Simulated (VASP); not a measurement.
# Be (Im-3m) in VASP: single point with PBE

Aim: the single point of Be with PBE.

Program: VASP 6.6.1. These are calculated values, not measurements. Logs are shortened: lines on timing, memory, paths and dates and some standing lists are left out, and cuts for length are marked.

## 1. The cell of the first run

It takes space group Im-3m (No. 229, cubic). Conventional cell: a = 2.533 Å, b = 2.533 Å, c = 2.533 Å, α = 90.00°, β = 90.00°, γ = 90.00°. Be (site symmetry m-3m) has 14 Be at 2.19 to 2.53 Å within 2.9 Å.

This isn't the form of Be at room conditions, which is hcp.

## 2. Single point, PBE (8.13 Å³/atom)

File INCAR:

```
SYSTEM = Be
PREC = Accurate
ENCUT = 520
EDIFF = 1E-6
ISMEAR = -1
SIGMA = 0.05
LREAL = .FALSE.
LASPH = .TRUE.
NELM = 80
ALGO = Normal
ISIF = 2
LWAVE = .FALSE.
LCHARG = .FALSE.
GGA = PE
NBANDS = 7
```

File KPOINTS:

```
Automatic mesh
0
G
  20 20 20
  0 0 0
```

File POSCAR:

```
Be
1.0
   -1.2666876287      1.2666876287      1.2666876287
    1.2666876287     -1.2666876287      1.2666876287
    1.2666876287      1.2666876287     -1.2666876287
Be
1
Direct
    0.0000000000      0.0000000000      0.0000000000
```

Potentials or basis: VASP PAW PBE potentials, release 64 (Be).

Launch:

```
> cat potpaw_PBE.64/Be/POTCAR > POTCAR
> mpirun -np 1 vasp_std > vasp.out
```

OUTCAR:

```text
SYSTEM = Be
   PREC = Accurate
   ENCUT = 520
   EDIFF = 1E-6
   ISMEAR = -1
   LREAL = .FALSE.
   LASPH = .TRUE.
   NELM = 80
   ISIF = 2
   GGA = PE

 ion  position               nearest neighbor table
   1  0.000  0.000  0.000-

  LATTYP: Found a body centered cubic cell.
 ALAT       =     2.5333752574

  Lattice vectors:

 A1 = (  -1.2666876287,   1.2666876287,   1.2666876287)
 A2 = (   1.2666876287,  -1.2666876287,   1.2666876287)
 A3 = (   1.2666876287,   1.2666876287,  -1.2666876287)

Analysis of symmetry for initial positions (statically):
=====================================================================
 Subroutine PRICEL returns:
 Original cell was already a primitive cell.

 Routine SETGRP: Setting up the symmetry group for a
 body centered cubic supercell.

 Subroutine GETGRP returns: Found 48 space group operations
 (whereof 48 operations were pure point group operations)
 out of a pool of 48 trial point group operations.

The static configuration has the point symmetry O_h .

Analysis of symmetry for dynamics (positions and initial velocities):
=====================================================================
 Subroutine PRICEL returns:
 Original cell was already a primitive cell.

 Routine SETGRP: Setting up the symmetry group for a
 body centered cubic supercell.

 Subroutine GETGRP returns: Found 48 space group operations
 (whereof 48 operations were pure point group operations)
 out of a pool of 48 trial point group operations.

The dynamic configuration has the point symmetry O_h .

 Subroutine INISYM returns: Found 48 space group operations
 (whereof 48 operations are pure point group operations),
 and found     1 'primitive' translations

----------------------------------------------------------------------------------------

                                     Primitive cell

  volume of cell :       8.1296

  direct lattice vectors                    reciprocal lattice vectors
    -1.266687629  1.266687629  1.266687629     0.000000000  0.394730310  0.394730310
     1.266687629 -1.266687629  1.266687629     0.394730310  0.000000000  0.394730310
     1.266687629  1.266687629 -1.266687629     0.394730310  0.394730310  0.000000000

  length of vectors
     2.193967330  2.193967330  2.193967330     0.558232957  0.558232957  0.558232957

[... 76 lines left out ...]
   ENCUT  =  520.0 eV  38.22 Ry    6.18 a.u.   4.08  4.08  4.08*2*pi/ulx,y,z
   NELM   =     80;   NELMIN=  2; NELMDL= -5     # of ELM steps
   EDIFF  = 0.1E-05   stopping-criterion for ELM
   LREAL  =      F    real-space projection
   EDIFFG = 0.1E-04   stopping-criterion for IOM
   NSW    =      0    number of steps for IOM
   IBRION =     -1    ionic relax: 0-MD 1-quasi-New 2-CG
   NFREE  =      0    steps in history (QN), initial steepest desc. (CG)
   ISIF   =      2    stress and relaxation
   ISYM   =      2    0-nonsym 1-usesym 2-fastsym
   POTIM  = 0.5000    time-step for ionic-motion
   TEBEG  =    0.0;   TEEND  =   0.0 temperature during run
   PSTRESS=    0.0 pullay stress
   NELECT =       2.0000    total number of electrons
   NUPDOWN=      -1.0000    fix difference up-down
   EMIN   =  10.00;   EMAX   =-10.00  energy-range for DOS
   EFERMI =   0.00;   METHOD = LEGACY
   ISMEAR =    -1;   SIGMA  =   0.05  broadening in eV -4-tet -1-fermi 0-gaus
   EFERMI_NEDOS =   21; number of points for ismear=-14 and -15
   IALGO  =     38    algorithm
   IMIX   =      4    mixing-type and parameters
     AMIX     =   0.40;   BMIX     =  1.00
     AMIX_MAG =   1.60;   BMIX_MAG =  1.00
  volume/ion in A,a.u.               =       8.13        54.86
  Fermi-wavevector in a.u.,A,eV,Ry     =   1.025798  1.938478 14.316895  1.052262
  Thomas-Fermi vector in A             =   2.159657
   LORBIT       =      0    0 simple, 1 ext, 2 COOP (PROOUT), +10 PAW based schemes
   GGA     = PE    functional components
   LHFCALC =     F    Hartree Fock is set to
   AEXX    =    0.0000 exact exchange contribution
   IVDW    =     0    specifies the selected vdW correction
   LEPSILON=     F    determine dielectric tensor
   LRPA    =     F    only Hartree local field effects (RPA)
 non-spin polarized calculation
  energy-cutoff  :      520.00
  volume of cell :        8.13
 maximum number of plane-waves:       236
   NGX =  9   NGY =  9   NGZ =  9

 number of electron       2.0000000 magnetization

 Free energy of the ion-electron system (eV)
  ---------------------------------------------------
  ext. energy  EPLUGINS =         0.00000000
  ---------------------------------------------------
  free energy    TOTEN  =        -3.66379051 eV

  energy without entropy =       -3.66262482  energy(sigma->0) =       -3.66320767

 E-fermi :   7.6468     XC(G=0): -10.5212

 val. band max:        7.6302744070   @ k =  -0.3500  -0.4000   0.0500
 cond. band min:       7.6687189568   @ k =   0.3000   0.2500   0.1500
 fundamental gap:      0.0384445498
 Fermi energy:         7.6468074531

 k-point     1 :       0.0000    0.0000    0.0000
  band No.  band energies     occupation
      1      -4.3998      2.00000
      2      26.4757      0.00000
      3      26.4757      0.00000
      4      26.4757      0.00000
      5      37.7126      0.00000
      6      37.7126      0.00000
      7      37.7126      0.00000
[... 221 lines left out ...]
 k-point    24 :       0.2500    0.1000   -0.0000
  band No.  band energies     occupation
      1      -1.0279      2.00000
      2      15.0163      0.00000
      3      19.7871      0.00000
      4      22.5405      0.00000
      5      31.7376      0.00000
      6      32.6444      0.00000
      7      39.3877      0.00000

 [... further k-points ...]

------------------------ aborting loop because EDIFF is reached ----------------------------------------

  FORCE on cell =-STRESS in cart. coord.  units (eV):
  Direction    XX          YY          ZZ          XY          YZ          ZX
  --------------------------------------------------------------------------------------
  -------------------------------------------------------------------------------------
  Total       -0.2254133     -0.2254133     -0.2254133      0.0000000      0.0000000      0.0000000
  in kB      -44.4243989    -44.4243989    -44.4243989      0.0000000      0.0000000      0.0000000
  external PRESSURE =     -44.4243989 kB  Pullay stress =       0.0000000 kB

 VOLUME and BASIS-vectors are now :
 -----------------------------------------------------------------------------
  energy-cutoff  :      520.00
  volume of cell :        8.13
      direct lattice vectors                 reciprocal lattice vectors
    -1.266687629  1.266687629  1.266687629     0.000000000  0.394730310  0.394730310
     1.266687629 -1.266687629  1.266687629     0.394730310  0.000000000  0.394730310
     1.266687629  1.266687629 -1.266687629     0.394730310  0.394730310  0.000000000

 POSITION                                       TOTAL-FORCE (eV/Angst)
 -----------------------------------------------------------------------------------
      0.00000      0.00000      0.00000         0.000000      0.000000      0.000000
 -----------------------------------------------------------------------------------
    total drift:                                0.000000      0.000000      0.000000

  FREE ENERGIE OF THE ION-ELECTRON SYSTEM (eV)
  ---------------------------------------------------
  free  energy   TOTEN  =        -3.6637905116 eV

  energy  without entropy=       -3.6626248190  energy(sigma->0) =       -3.66320767
```

OSZICAR:

```text
N       E                     dE             d eps       ncg     rms          rms(c)
DAV:   1    -0.246892739486E+01   -0.24689E+01   -0.11383E+03  3857   0.237E+02
DAV:   2    -0.368924760035E+01   -0.12203E+01   -0.11755E+01  5040   0.253E+01
DAV:   3    -0.369096640662E+01   -0.17188E-02   -0.17186E-02  3969   0.855E-01
DAV:   4    -0.369096671295E+01   -0.30633E-06   -0.30614E-06  5572   0.118E-02
DAV:   5    -0.369096671266E+01    0.28844E-09   -0.38473E-10  4004   0.516E-05    0.759E-01
DAV:   6    -0.367164401830E+01    0.19323E-01   -0.19877E-03  4011   0.425E-01    0.466E-01
DAV:   7    -0.366381467724E+01    0.78293E-02   -0.20098E-03  3843   0.447E-01    0.183E-02
DAV:   8    -0.366379021956E+01    0.24458E-04   -0.84719E-06  4102   0.254E-02    0.608E-03
DAV:   9    -0.366379051156E+01   -0.29200E-06   -0.87391E-07  4249   0.663E-03
   1 F= -.36637905E+01 E0= -.36632077E+01  d E =-.116569E-02
```

Run time: 6.8 s. Hardware: 1 thread of Intel Xeon 8259CL, shared host; peak memory 0.11 GiB.

What came out:

```yaml
Free_energy: -3.6638 eV
Pressure: -4.4 GPa
Band_gap_on_the_k_mesh: zero (bands 1 and 2 overlap by 5.12 eV)
```

Levels at points of the mesh, in eV from the Fermi level:
```tsv
k point	band 1	band 2	band 3	band 4
(0.00, 0.00, 0.00)	-12.05	18.83	18.83	18.83
(0.50, 0.00, 0.00)	-5.09	0.28	11.92	15.07
(0.50, 0.50, 0.50)	3.86	3.86	3.86	9.65
```

Caveat: the cell stands under tension.
